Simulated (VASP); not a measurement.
WSe2, 3 atoms in the cell. The cell holds a sheet with vacuum, 3 atoms: a = 3.247 Å, b = 3.247 Å, c = 30.520 Å, α = 90.00°, β = 90.00°, γ = 120.00°. 

| Quantity | Value |
| --- | --- |
| Program | VASP 6.6.1 |
| Task | single point |
| Functional | LDA |
| Potentials or basis | VASP PAW LDA potentials, release 64 (Se, W_sv) |
| Cutoff | 400 eV |
| k mesh | 12 × 12 × 1 |
| Occupations | gaussian, width 0.03 eV |
| Spin | no spin polarisation |
| Dipole correction | yes |
| Further INCAR settings | ALGO = Normal; EDIFF = 1e-06; NBANDS = 20; NELMDL = -8 |

Potentials or basis: VASP PAW LDA potentials, release 64 (Se, W_sv).

Launch:

```console
$ cat potpaw_LDA.64/Se/POTCAR potpaw_LDA.64/W_sv/POTCAR > POTCAR
$ mpirun -np 1 vasp_std > vasp.out
```

Hardware: 1 thread of Intel(R) Xeon(R) Processor (Emerald Rapids), on a shared host.

**Question.** How long does it take, and how much memory?

**Answer.** Wall time 2.1 min on 1 thread of Intel(R) Xeon(R) Processor (Emerald Rapids), on a shared host, peak memory 0.29 GiB. Counts: scf iterations 25, k points 19.
